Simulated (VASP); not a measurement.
# Sn3TeS2 (Cmmm) in VASP: relaxation of cell and atoms with PBE

Aim: the relaxation of cell and atoms of Sn3TeS2 with PBE.

All numbers are computed with VASP 6.6.1; they aren't measurements. Logs are shortened: lines on timing, memory, paths and dates and some standing lists are left out, and cuts for length are marked.

## 1. The cell of the first run

It takes space group Cmmm (No. 65, orthorhombic). The conventional cell has a = 5.121 Å, b = 6.714 Å, c = 10.920 Å, α = 90.00°, β = 90.00°, γ = 90.00°. Within 2.4 Å of Sn (site symmetry mm2) lie 1 S at 1.82 Å. Within 3.4 Å of Sn (site symmetry mmm) lie 4 S at 2.56 to 3.36 Å. Te (site symmetry mmm) has 4 S at 2.56 to 3.36 Å and 4 Sn at 3.14 Å within 3.4 Å. Within 3.4 Å of S (site symmetry mmm) lie 4 Sn at 2.56 to 3.36 Å. Within 2.4 Å of S (site symmetry mmm) lie 2 Sn at 1.82 Å.

The cell was generated, and may not be a known phase.

## 2. Relaxation of cell and atoms, PBE

Contents of INCAR:

```
PREC = Accurate
ENCUT = 500
EDIFF = 1E-7
ISMEAR = 0
SIGMA = 0.15
LREAL = F
LASPH = T
NELM = 120
ALGO = Normal
ISIF = 3
LWAVE = F
LCHARG = F
GGA = PE
IBRION = 2
NSW = 36
EDIFFG = -0.08
GGA_COMPAT = F
NELMIN = 4
```

Contents of KPOINTS:

```
Automatic mesh
0
Gamma
  3 3 1
```

Contents of POSCAR:

```
Sn3TeS2
1.0
    2.5604027600     -3.3571538600      0.0000000000
    2.5604027600      3.3571538600      0.0000000000
    0.0000000000      0.0000000000     10.9199547500
Sn Te S
3 1 2
Direct
    0.0000000000      0.0000000000      0.3330928500
    0.0000000000      0.0000000000      0.6669071500
    0.5000000000      0.5000000000      0.0000000000
    0.5000000000      0.5000000000      0.5000000000
    0.0000000000      0.0000000000      0.0000000000
    0.0000000000      0.0000000000      0.5000000000
```

Potentials or basis: VASP PAW PBE potentials, release 64 (Sn_d, Te, S).

Started as:

```
cat potpaw_PBE.64/Sn_d/POTCAR potpaw_PBE.64/Te/POTCAR potpaw_PBE.64/S/POTCAR > POTCAR
mpirun -np 1 vasp_std > vasp.out
```

OUTCAR:

```text
PREC = Accurate
   ENCUT = 500
   EDIFF = 1E-7
   ISMEAR = 0
   LREAL = F
   LASPH = T
   NELM = 120
   ISIF = 3
   GGA = PE
   IBRION = 2
   NSW = 36
   EDIFFG = -0.08
   NELMIN = 4

 ion  position               nearest neighbor table
   1  0.000  0.000  0.333-   6 1.82   4 3.14   4 3.14   2 3.65
   2  0.000  0.000  0.667-   6 1.82   4 3.14   4 3.14   1 3.65
   3  0.500  0.500  0.000-   5 2.56   5 2.56
   4  0.500  0.500  0.500-   6 2.56   6 2.56   1 3.14   1 3.14   2 3.14   2 3.14
   5  0.000  0.000  0.000-   3 2.56   3 2.56
   6  0.000  0.000  0.500-   1 1.82   2 1.82   4 2.56   4 2.56

  LATTYP: Found a base centered orthorhombic cell.
 ALAT       =     5.1208055200
 B/A-ratio  =     1.3111819408
 C/A-ratio  =     2.1324681649

  Lattice vectors:

 A1 = (   2.5604027600,  -3.3571538600,   0.0000000000)
 A2 = (   2.5604027600,   3.3571538600,   0.0000000000)
 A3 = (   0.0000000000,   0.0000000000,  10.9199547500)

Analysis of symmetry for initial positions (statically):
=====================================================================
 Subroutine PRICEL returns:
 Original cell was already a primitive cell.

 Routine SETGRP: Setting up the symmetry group for a
 base centered orthorhombic supercell.

 Subroutine GETGRP returns: Found  8 space group operations
 (whereof  8 operations were pure point group operations)
 out of a pool of  8 trial point group operations.

The static configuration has the point symmetry D_2h.

Analysis of symmetry for dynamics (positions and initial velocities):
=====================================================================
 Subroutine PRICEL returns:
 Original cell was already a primitive cell.

 Routine SETGRP: Setting up the symmetry group for a
 base centered orthorhombic supercell.

 Subroutine GETGRP returns: Found  8 space group operations
 (whereof  8 operations were pure point group operations)
 out of a pool of  8 trial point group operations.

The dynamic configuration has the point symmetry D_2h.

 Subroutine INISYM returns: Found  8 space group operations
 (whereof  8 operations are pure point group operations),
 and found     1 'primitive' translations

----------------------------------------------------------------------------------------

                                     Primitive cell

  volume of cell :     187.7286

  direct lattice vectors                    reciprocal lattice vectors
     2.560402760 -3.357153860  0.000000000     0.195281777 -0.148935682  0.000000000
     2.560402760  3.357153860  0.000000000     0.195281777  0.148935682  0.000000000
     0.000000000  0.000000000 10.919954750     0.000000000  0.000000000  0.091575471

  length of vectors
     4.222101886  4.222101886 10.919954750     0.245594808  0.245594808  0.091575471

  position of ions in fractional coordinates (direct lattice)
     0.000000000  0.000000000  0.333092850
     0.000000000  0.000000000  0.666907150
     0.500000000  0.500000000  0.000000000
     0.500000000  0.500000000  0.500000000
     0.000000000  0.000000000  0.000000000
     0.000000000  0.000000000  0.500000000

  ion indices of the primitive-cell ions
   primitive index   ion index
                 1           1
                 2           2
                 3           3
                 4           4
                 5           5
                 6           6

----------------------------------------------------------------------------------------

 KPOINTS: Automatic mesh

Automatic generation of k-mesh.
 Grid dimensions read from file:
 generate k-points for:    3    3    1

 Generating k-lattice:

  Cartesian coordinates                     Fractional coordinates (reciprocal lattice)
     0.065093926 -0.049645227  0.000000000     0.333333333 -0.000000000  0.000000000
     0.065093926  0.049645227  0.000000000    -0.000000000  0.333333333  0.000000000
     0.000000000  0.000000000  0.091575471     0.000000000  0.000000000  1.000000000

  Length of vectors
     0.081864936  0.081864936  0.091575471

  Shift w.r.t. Gamma in fractional coordinates (k-lattice)
     0.000000000  0.000000000  0.000000000

 Subroutine IBZKPT returns following result:
 ===========================================

 Found      4 irreducible k-points:

 Following reciprocal coordinates:
            Coordinates               Weight
  0.000000  0.000000  0.000000      1.000000
  0.333333  0.000000  0.000000      4.000000
  0.333333  0.333333  0.000000      2.000000
 -0.333333  0.333333  0.000000      2.000000
   k-points           NKPTS =      4   k-points in BZ     NKDIM =      4   number of bands    NBANDS=     36
   number of dos      NEDOS =    301   number of ions     NIONS =      6
   total plane-waves  NPLWV =  81920
   dimension x,y,z NGX =    32 NGY =   32 NGZ =   80
   dimension x,y,z NGXF=    64 NGYF=   64 NGZF=  160
   ions per type =               3   1   2
   NGX,Y,Z   is equivalent  to a cutoff of  12.60, 12.60, 12.18 a.u.
   NGXF,Y,Z  is equivalent  to a cutoff of  25.20, 25.20, 24.36 a.u.
 SYSTEM =  unknown system
   PREC   = accura    normal or accurate (medium, high low for compatibility)
   ISTART =      0    job   : 0-new  1-cont  2-samecut
   ICHARG =      2    charge: 1-file 2-atom 10-const
   ISPIN  =      1    spin polarized calculation?
   LNONCOLLINEAR =      F non collinear calculations
   LSORBIT =      F    spin-orbit coupling
   LASPH  =      T    aspherical Exc in radial PAW
   ENCUT  =  500.0 eV  36.75 Ry    6.06 a.u.   7.70  7.70 19.91*2*pi/ulx,y,z
   NELM   =    120;   NELMIN=  4; NELMDL= -5     # of ELM steps
   EDIFF  = 0.1E-06   stopping-criterion for ELM
   LREAL  =      F    real-space projection
   EDIFFG = -.8E-01   stopping-criterion for IOM
   NSW    =     36    number of steps for IOM
   IBRION =      2    ionic relax: 0-MD 1-quasi-New 2-CG
   NFREE  =      1    steps in history (QN), initial steepest desc. (CG)
   ISIF   =      3    stress and relaxation
   ISYM   =      2    0-nonsym 1-usesym 2-fastsym
   POTIM  = 0.5000    time-step for ionic-motion
   TEBEG  =    0.0;   TEEND  =   0.0 temperature during run
   PSTRESS=    0.0 pullay stress
   NELECT =      60.0000    total number of electrons
   NUPDOWN=      -1.0000    fix difference up-down
   EMIN   =  10.00;   EMAX   =-10.00  energy-range for DOS
   EFERMI =   0.00;   METHOD = LEGACY
   ISMEAR =     0;   SIGMA  =   0.15  broadening in eV -4-tet -1-fermi 0-gaus
   EFERMI_NEDOS =   21; number of points for ismear=-14 and -15
   IALGO  =     38    algorithm
   IMIX   =      4    mixing-type and parameters
     AMIX     =   0.40;   BMIX     =  1.00
     AMIX_MAG =   1.60;   BMIX_MAG =  1.00
  volume/ion in A,a.u.               =      31.29       211.14
  Fermi-wavevector in a.u.,A,eV,Ry     =   1.119305  2.115180 17.045974  1.252844
  Thomas-Fermi vector in A             =   2.255943
   LORBIT       =      0    0 simple, 1 ext, 2 COOP (PROOUT), +10 PAW based schemes
   GGA     = PE    functional components
   LHFCALC =     F    Hartree Fock is set to
   AEXX    =    0.0000 exact exchange contribution
   IVDW    =     0    specifies the selected vdW correction
   LEPSILON=     F    determine dielectric tensor
   LRPA    =     F    only Hartree local field effects (RPA)
 conjugate gradient relaxation of ions
 non-spin polarized calculation
 Gauss-broadening in eV      SIGMA  =   0.15
  energy-cutoff  :      500.00
  volume of cell :      187.73
 maximum number of plane-waves:      4787
   NGX = 15   NGY = 15   NGZ = 39

--------------------------------------- Ionic step        1  -------------------------------------------

 number of electron      60.0000010 magnetization

 Free energy of the ion-electron system (eV)
  ---------------------------------------------------
  ext. energy  EPLUGINS =         0.00000000
  ---------------------------------------------------
  free energy    TOTEN  =        -9.10726164 eV

  energy without entropy =       -9.05155636  energy(sigma->0) =       -9.07940900

------------------------ aborting loop because EDIFF is reached ----------------------------------------

  FORCE on cell =-STRESS in cart. coord.  units (eV):
  Direction    XX          YY          ZZ          XY          YZ          ZX
  --------------------------------------------------------------------------------------
  -------------------------------------------------------------------------------------
  Total       16.8401123      2.0415124     89.3347807      0.0000000      0.0000000      0.0000000
  in kB      143.7226442     17.4233727    762.4314302      0.0000000      0.0000000      0.0000000
  external PRESSURE =     307.8591491 kB  Pullay stress =       0.0000000 kB

 VOLUME and BASIS-vectors are now :
 -----------------------------------------------------------------------------
  energy-cutoff  :      500.00
  volume of cell :      187.73
      direct lattice vectors                 reciprocal lattice vectors
     2.560402760 -3.357153860  0.000000000     0.195281777 -0.148935682  0.000000000
     2.560402760  3.357153860  0.000000000     0.195281777  0.148935682  0.000000000
     0.000000000  0.000000000 10.919954750     0.000000000  0.000000000  0.091575471
[... 81 lines left out ...]
 POSITION                                       TOTAL-FORCE (eV/Angst)
 -----------------------------------------------------------------------------------
      0.00000      0.00000      4.27302         0.000000     -0.000000     -0.254495
      0.00000     -0.00000     13.73888         0.000000     -0.000000      0.254495
      2.87386      0.00000      0.00000        -0.000000      0.000000      0.000000
      2.87386      0.00000      9.00595        -0.000000     -0.000000      0.000000
      0.00000      0.00000      0.00000        -0.000000     -0.000000      0.000000
      0.00000      0.00000      9.00595        -0.000000     -0.000000      0.000000
 -----------------------------------------------------------------------------------
    total drift:                               -0.000000     -0.000000     -0.000000

  FREE ENERGIE OF THE ION-ELECTRON SYSTEM (eV)
  ---------------------------------------------------
  free  energy   TOTEN  =       -16.3411592728 eV

  energy  without entropy=      -16.2188613604  energy(sigma->0) =      -16.28001032

[... ionic steps 4 to 33 ...]

--------------------------------------- Ionic step       34  -------------------------------------------

 number of electron      59.9999992 magnetization

 E-fermi :   5.0554     XC(G=0):  -9.0235

 val. band max:        4.9855475848   @ k =   0.3333   0.0000   0.0000
 cond. band min:       5.3030821274   @ k =   0.3333   0.3333   0.0000
 fundamental gap:      0.3175345426
 Fermi energy:         5.0553876758

 k-point     1 :       0.0000    0.0000    0.0000
  band No.  band energies     occupation
      1     -16.6294      2.00000
      2     -16.6140      2.00000
      3     -16.5584      2.00000
      4     -16.5576      2.00000
      5     -16.5550      2.00000
      6     -16.5518      2.00000
[... 207 lines left out ...]
 POSITION                                       TOTAL-FORCE (eV/Angst)
 -----------------------------------------------------------------------------------
      0.00000     -0.00000      2.61559         0.000000      0.000000      0.084826
      0.00000     -0.00000      9.50773        -0.000000      0.000000     -0.084826
      2.67864      0.00000      0.00000        -0.000000     -0.000000      0.000000
      2.67864      0.00000      6.06166        -0.000000      0.000000      0.000000
      0.00000      0.00000      0.00000        -0.000000      0.000000      0.000000
      0.00000      0.00000      6.06166        -0.000000      0.000000      0.000000
 -----------------------------------------------------------------------------------
    total drift:                               -0.000000     -0.000000     -0.000000

  FREE ENERGIE OF THE ION-ELECTRON SYSTEM (eV)
  ---------------------------------------------------
  free  energy   TOTEN  =       -21.4207932874 eV

  energy  without entropy=      -21.3865956930  energy(sigma->0) =      -21.40369449

--------------------------------------- Ionic step       36  -------------------------------------------

 number of electron      59.9999982 magnetization

 Free energy of the ion-electron system (eV)
  ---------------------------------------------------
  ext. energy  EPLUGINS =         0.00000000
  ---------------------------------------------------
  free energy    TOTEN  =       -21.42738256 eV

  energy without entropy =      -21.39034703  energy(sigma->0) =      -21.40886480

 E-fermi :   5.0156     XC(G=0):  -8.9823

 val. band max:        4.9516476842   @ k =   0.3333   0.0000   0.0000
 cond. band min:       5.2190109267   @ k =   0.3333   0.3333   0.0000
 fundamental gap:      0.2673632425
 Fermi energy:         5.0156435643

 k-point     1 :       0.0000    0.0000    0.0000
  band No.  band energies     occupation
      1     -16.7114      2.00000
      2     -16.6976      2.00000
      3     -16.6426      2.00000
      4     -16.6418      2.00000
      5     -16.6389      2.00000
      6     -16.6362      2.00000
[... 167 lines left out ...]
 POSITION                                       TOTAL-FORCE (eV/Angst)
 -----------------------------------------------------------------------------------
      0.00000     -0.00000      2.63375         0.000000      0.000000     -0.010259
      0.00000     -0.00000      9.58405        -0.000000      0.000000      0.010259
      2.67607      0.00000      0.00000        -0.000000     -0.000000      0.000000
      2.67607      0.00000      6.10890        -0.000000      0.000000      0.000000
      0.00000      0.00000      0.00000        -0.000000      0.000000      0.000000
      0.00000      0.00000      6.10890        -0.000000      0.000000      0.000000
 -----------------------------------------------------------------------------------
    total drift:                               -0.000000     -0.000000     -0.000000

  FREE ENERGIE OF THE ION-ELECTRON SYSTEM (eV)
  ---------------------------------------------------
  free  energy   TOTEN  =       -21.4273825609 eV

  energy  without entropy=      -21.3903470307  energy(sigma->0) =      -21.40886480

 reached required accuracy - stopping structural energy minimisation
```

Wall time 20 min (1 thread of Intel Xeon 8481C, shared host); peak memory 0.3 GiB.

What came out:

- Free energy: -21.4274 eV
- Relaxed volume: 31.06 Å³/atom
- Relaxed cell: a = 3.909 Å, b = 3.909 Å, c = 12.218 Å, α = 90.00°, β = 90.00°, γ = 93.60°
- Space group after relaxing (to 0.1 Å): Cmmm (No. 65)
- Energy gained by relaxing: 2053.4 meV/atom
- Ionic steps: 36
- Pressure after relaxing: 0.0 GPa
- Largest force after relaxing: 0.010 eV/Å
- Band gap on the k mesh: zero (bands 30 and 31 overlap by 1.35 eV)

Forces on the atoms (eV/Å):
```
Sn   0.000  0.000 -0.010
Sn   0.000  0.000  0.010
Sn   0.000  0.000  0.000
Te   0.000  0.000  0.000
S    0.000  0.000  0.000
S    0.000  0.000  0.000
```

Step by step:
| step | energy change (eV) | largest force (eV/Å) | pressure (GPa) | volume (Å³) |
| --- | --- | --- | --- | --- |
| 1 | 0.0000 | 22.9801 | 30.79 | 187.73 |
| 2 | -6.5688 | 0.2945 | -6.16 | 372.26 |
| 3 | -7.2339 | 0.2545 | -5.66 | 352.72 |
| 4 | -7.6329 | 0.2161 | -5.45 | 339.17 |
| 5 | -10.0213 | 0.2250 | -4.84 | 258.30 |
| 6 | -10.8646 | 0.3159 | -1.80 | 222.13 |
| 7 | -11.0929 | 0.3978 | -1.22 | 211.33 |
| 8 | -11.4570 | 0.5565 | 2.31 | 180.05 |
| 9 | -11.4467 | 0.6246 | 0.57 | 189.88 |
| 10 | -11.4786 | 0.5895 | 1.38 | 184.82 |
| 11 | -11.5176 | 0.4443 | 1.07 | 183.26 |
| 12 | -11.5416 | 0.5005 | 1.09 | 183.90 |
| 13 | -11.5873 | 0.4807 | 0.04 | 188.12 |
| 14 | -11.5991 | 0.4596 | -0.80 | 191.93 |
| 15 | -11.6381 | 0.5197 | -0.81 | 190.85 |
| 16 | -11.7532 | 0.6716 | -0.60 | 187.51 |
| 17 | -11.8669 | 0.6182 | 0.80 | 180.51 |
| 18 | -11.8693 | 0.7216 | 0.35 | 182.20 |
| 19 | -11.8718 | 0.6851 | 0.54 | 181.45 |
| 20 | -11.8870 | 0.6393 | 0.57 | 181.20 |
| 21 | -11.9216 | 0.4963 | 0.68 | 180.45 |
| 22 | -11.9308 | 0.1573 | 1.12 | 178.93 |
| 23 | -11.9378 | 0.3163 | 0.89 | 179.57 |
| 24 | -11.9790 | 0.3159 | 0.67 | 180.08 |
| 25 | -12.0775 | 0.3524 | 0.08 | 181.57 |
| 26 | -12.1694 | 0.4363 | -0.76 | 184.38 |
| 27 | -12.1736 | 0.4698 | -0.89 | 184.94 |
| 28 | -12.2138 | 0.4559 | -0.50 | 183.61 |
| 29 | -12.2404 | 0.4351 | 0.19 | 181.64 |
| 30 | -12.2408 | 0.4318 | 0.31 | 181.33 |
| 31 | -12.2600 | 0.3665 | 0.36 | 181.48 |
| 32 | -12.2951 | 0.1090 | 0.59 | 181.95 |
| 33 | -12.2973 | 0.0236 | 0.73 | 182.13 |
| 34 | -12.3126 | 0.0670 | 0.19 | 184.82 |
| 35 | -12.3135 | 0.0848 | 0.04 | 185.72 |
| 36 | -12.3201 | 0.0103 | -0.05 | 186.35 |

Final structure:
```
Sn Te S
1.0
     2.67607   -2.84980    0.00000
     2.67607    2.84980    0.00000
     0.00000    0.00000   12.21780
Sn Te S
3 1 2
Direct
  0.00000 0.00000 0.21557
  0.00000 0.00000 0.78443
  0.50000 0.50000 0.00000
  0.50000 0.50000 0.50000
  0.00000 0.00000 0.00000
  0.00000 0.00000 0.50000
```

Caveat: the k points lie up to 0.54 Å⁻¹ apart in the final cell, too coarse for converged energies and pressures of a metal; spin-orbit coupling is left out, which moves the levels of the heavy elements.

The gap in the log of VASP goes by the Fermi energy; the results here count the filled bands.